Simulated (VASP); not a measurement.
# DyMgF (P1) in VASP: single point with PBE

Aim: the single point of DyMgF with PBE.

Everything below comes from runs of VASP 6.6.1. Logs are shortened: lines on timing, memory, paths and dates and some standing lists are left out, and cuts for length are marked.

### 1 The cell of the first run

The typed cell holds 12 atoms: a = 3.503 Å, b = 3.477 Å, c = 20.702 Å, α = 90.00°, β = 90.00°, γ = 90.00°.

### 2 Single point, PBE

Contents of INCAR:

```
SYSTEM = DyMgF
PREC     = Accurate       ! precision mode
ENCUT    = 600            ! plane-wave cutoff, eV
EDIFF    = 1E-6           ! SCF threshold, eV
ISMEAR   = 0              ! smearing method
SIGMA    = 0.2            ! smearing width, eV
LREAL    = .False.        ! projectors in reciprocal space
LASPH    = .True.         ! aspherical terms in the spheres
NELM     = 200            ! most SCF steps
ALGO     = Normal         ! electronic algorithm
ISIF     = 2              ! what is computed and relaxed
LWAVE    = .False.        ! write WAVECAR
LCHARG   = .False.        ! write CHGCAR
GGA      = PE             ! functional
NBANDS   = 48             ! bands
GGA_COMPAT= .False.      
LMAXMIX  = 6              ! l up to which the mixer works
```

Contents of KPOINTS:

```
regular mesh
0
Gamma
  6 6 1
  0 0 0
```

Contents of POSCAR:

```
DyMgF
1.0
    3.5029540925     -0.0000005052      0.0000274029
   -0.0001280184      3.4773099822      0.0000749059
    0.0006673772     -0.0001037923     20.7024642038
Dy Mg F
4 4 4
Direct
    0.0002427449      0.4998122371      0.1892018635
   -0.0002156044      0.5001891797      0.6892188758
    0.5002605575     -0.0000901855      0.3107871402
    0.4996629936      0.0000523174      0.8107951473
    1.0002570127      0.5003559256      0.4420768653
    0.9997661288      0.4996627510      0.9420625165
    0.4998663261     -0.0004074260      0.0579210513
    0.5001263578      0.0004198913      0.5579386905
   -0.0001964805     -0.0004364266      0.0007057268
    0.0002128868      0.0004375461      0.5006648245
    0.4997908266      0.4995585174     -0.0007216632
    0.5002262501      0.5004456725      0.4993489616
```

Potentials or basis: VASP PAW PBE potentials, release 64 (Dy_3, Mg, F), 4f in core.

Started as:

```sh
$ cat potpaw_PBE.64/Dy_3/POTCAR potpaw_PBE.64/Mg/POTCAR potpaw_PBE.64/F/POTCAR > POTCAR
$ mpirun -np 1 vasp_std > vasp.out
```

OUTCAR:

```text
SYSTEM = DyMgF
   PREC = Accurate
   ENCUT = 600
   EDIFF = 1E-6
   ISMEAR = 0
   LREAL = .False.
   LASPH = .True.
   NELM = 200
   ISIF = 2
   GGA = PE

 ion  position               nearest neighbor table
   1  0.000  0.500  0.189-   3 3.52   3 3.53   3 3.53   3 3.53   7 3.67   7 3.67   7 3.67   7 3.67

   2  1.000  0.500  0.689-   4 3.52   4 3.52   4 3.53   4 3.53   8 3.67   8 3.67   8 3.67   8 3.67

   3  0.500  1.000  0.311-   1 3.52   1 3.53   1 3.53   1 3.53   5 3.67   5 3.67   5 3.67   5 3.67

   4  0.500  0.000  0.811-   2 3.52   2 3.52   2 3.53   2 3.53   6 3.67   6 3.67   6 3.67   6 3.67

   5  0.000  0.500  0.442-  12 2.12  12 2.12  10 2.12  10 2.12   8 3.44   8 3.44   8 3.44   8 3.44
                             3 3.67   3 3.67   3 3.67   3 3.67
   6  1.000  0.500  0.942-  11 2.11  11 2.11   9 2.12   9 2.12   7 3.44   7 3.44   7 3.44   7 3.44
                             4 3.67   4 3.67   4 3.67   4 3.67
   7  0.500  1.000  0.058-   9 2.11   9 2.11  11 2.12  11 2.12   6 3.44   6 3.44   6 3.44   6 3.44
                             1 3.67   1 3.67   1 3.67   1 3.67
   8  0.500  0.000  0.558-  10 2.11  10 2.12  12 2.12  12 2.12   5 3.44   5 3.44   5 3.44   5 3.44
                             2 3.67   2 3.67   2 3.67   2 3.67
   9  1.000  1.000  0.001-   7 2.11   7 2.11   6 2.12   6 2.12
  10  0.000  0.000  0.501-   8 2.11   8 2.12   5 2.12   5 2.12
  11  0.500  0.500  0.999-   6 2.11   6 2.11   7 2.12   7 2.12
  12  0.500  0.500  0.499-   5 2.12   5 2.12   8 2.12   8 2.12

  LATTYP: Found a triclinic cell.
 ALAT       =     3.5029540926
 B/A-ratio  =     5.9939673964
 C/A-ratio  =     0.9926792911
 COS(alpha) =     0.0000224612
 COS(beta)  =     0.0000369594
 COS(gamma) =     0.1667949094

  Lattice vectors:

 A1 = (  -3.5029540925,   0.0000005052,  -0.0000274029)
 A2 = (  -3.5022867153,  -0.0001032871,  20.7024368009)
 A3 = (  -0.0001280184,   3.4773099822,   0.0000749059)

Analysis of symmetry for initial positions (statically):
=====================================================================
 Subroutine PRICEL returns:
 Original cell was already a primitive cell.

 Routine SETGRP: Setting up the symmetry group for a
 triclinic supercell.

 Subroutine GETGRP returns: Found  1 space group operations
 (whereof  1 operations were pure point group operations)
 out of a pool of  2 trial point group operations.

The static configuration has the point symmetry C_1 .

Analysis of symmetry for dynamics (positions and initial velocities):
[... 138 lines left out ...]
   NUPDOWN=      -1.0000    fix difference up-down
   EMIN   =  10.00;   EMAX   =-10.00  energy-range for DOS
   EFERMI =   0.00;   METHOD = LEGACY
   ISMEAR =     0;   SIGMA  =   0.20  broadening in eV -4-tet -1-fermi 0-gaus
   EFERMI_NEDOS =   21; number of points for ismear=-14 and -15
   IALGO  =     38    algorithm
   IMIX   =      4    mixing-type and parameters
     AMIX     =   0.40;   BMIX     =  1.00
     AMIX_MAG =   1.60;   BMIX_MAG =  1.00
  volume/ion in A,a.u.               =      21.01       141.81
  Fermi-wavevector in a.u.,A,eV,Ry     =   1.078001  2.037126 15.811132  1.162085
  Thomas-Fermi vector in A             =   2.213928
   LORBIT       =      0    0 simple, 1 ext, 2 COOP (PROOUT), +10 PAW based schemes
   GGA     = PE    functional components
   LHFCALC =     F    Hartree Fock is set to
   AEXX    =    0.0000 exact exchange contribution
   IVDW    =     0    specifies the selected vdW correction
   LEPSILON=     F    determine dielectric tensor
   LRPA    =     F    only Hartree local field effects (RPA)
 non-spin polarized calculation
 Gauss-broadening in eV      SIGMA  =   0.20
  energy-cutoff  :      600.00
  volume of cell :      252.17
 maximum number of plane-waves:      8448
   NGX = 13   NGY = 13   NGZ = 83

 number of electron      72.0000006 magnetization

 Free energy of the ion-electron system (eV)
  ---------------------------------------------------
  ext. energy  EPLUGINS =         0.00000000
  ---------------------------------------------------
  free energy    TOTEN  =       -50.77319375 eV

  energy without entropy =      -50.63467133  energy(sigma->0) =      -50.70393254

 E-fermi :   3.1177     XC(G=0):  -9.3273

 val. band max:        3.0791667043   @ k =   0.3333   0.0000  -0.0000
 cond. band min:       3.1425915569   @ k =  -0.0000   0.3333   0.0000
 fundamental gap:      0.0634248527
 Fermi energy:         3.1176886284

 k-point     1 :       0.0000    0.0000    0.0000
  band No.  band energies     occupation
      1     -23.2259      2.00000
      2     -23.2254      2.00000
      3     -21.9679      2.00000
      4     -21.9674      2.00000
      5     -20.3806      2.00000
      6     -20.3786      2.00000
[... 1009 lines left out ...]
     47       5.8628      0.00000
     48       5.8632      0.00000

------------------------ aborting loop because EDIFF is reached ----------------------------------------

  FORCE on cell =-STRESS in cart. coord.  units (eV):
  Direction    XX          YY          ZZ          XY          YZ          ZX
  --------------------------------------------------------------------------------------
  -------------------------------------------------------------------------------------
  Total       -0.4938684     -0.2321265     -0.1837793      0.0017536     -0.0003859     -0.0008555
  in kB       -3.1377757     -1.4748079     -1.1676354      0.0111417     -0.0024515     -0.0054352
  external PRESSURE =      -1.9267397 kB  Pullay stress =       0.0000000 kB

 VOLUME and BASIS-vectors are now :
 -----------------------------------------------------------------------------
  energy-cutoff  :      600.00
  volume of cell :      252.17
      direct lattice vectors                 reciprocal lattice vectors
     3.502954093 -0.000000505  0.000027403     0.285473339  0.000010510 -0.000009203
    -0.000128018  3.477309982  0.000074906     0.000000041  0.287578618  0.000001442
     0.000667377 -0.000103792 20.702464204    -0.000000378 -0.000001041  0.048303429

 POSITION                                       TOTAL-FORCE (eV/Angst)
 -----------------------------------------------------------------------------------
      0.00091      1.73798      3.91698        -0.000533      0.000138     -0.036745
      3.50259      1.73924     14.26859         0.000027     -0.000266     -0.043502
      1.75247      3.47696      6.43415        -0.000159      0.000277      0.036455
      1.75084      0.00010     16.78547         0.000779     -0.000023      0.043148
      0.00113      1.73985      9.15212        -0.000333     -0.000136      0.044843
      3.50270      1.73738     19.50308         0.000208     -0.000041      0.044879
      1.75092      3.47589      1.19920         0.000014      0.000228     -0.044504
      1.75229      0.00140     11.55072         0.000128     -0.000358     -0.045271
      3.50214      3.47579      0.01471         0.000210      0.000501      0.000128
      0.00108      0.00147     10.36500        -0.000202     -0.000392     -0.000008
      1.75135      1.73702     20.68758         0.000138      0.000459      0.001454
      1.75254      1.74015     10.33781        -0.000278     -0.000388     -0.000877
 -----------------------------------------------------------------------------------
    total drift:                               -0.000019     -0.000011     -0.000007

  FREE ENERGIE OF THE ION-ELECTRON SYSTEM (eV)
  ---------------------------------------------------
  free  energy   TOTEN  =       -50.7731937484 eV

  energy  without entropy=      -50.6346713261  energy(sigma->0) =      -50.70393254
```

It took 6.9 min on 1 thread of Intel Xeon 6975P-C (Granite Rapids), shared host; peak memory 0.5 GiB.

Results:

```
Free energy            : -50.7732 eV
Pressure               : -0.2 GPa
Largest force          : 0.045 eV/Å
Band gap on the k mesh : zero (bands 36 and 37 overlap by 0.54 eV)
```

Forces in eV/Å, atoms in the order of the input:
```
Dy  -0.001  0.000 -0.037
Dy   0.000  0.000 -0.044
Dy   0.000  0.000  0.036
Dy   0.001  0.000  0.043
Mg   0.000  0.000  0.045
Mg   0.000  0.000  0.045
Mg   0.000  0.000 -0.045
Mg   0.000  0.000 -0.045
F    0.000  0.001  0.000
F    0.000  0.000  0.000
F    0.000  0.000  0.001
F    0.000  0.000 -0.001
```

Caveat: spin-orbit coupling is left out, which moves the levels of the heavy elements; the 4f electrons are frozen in the core, so they carry no moment and show no levels; the run has no spin polarisation. With open d or f shells a metallic result of PBE can be an artefact of self-interaction; +U or a hybrid may open a gap.

The gap in the log of VASP goes by the Fermi energy; the results here count the filled bands.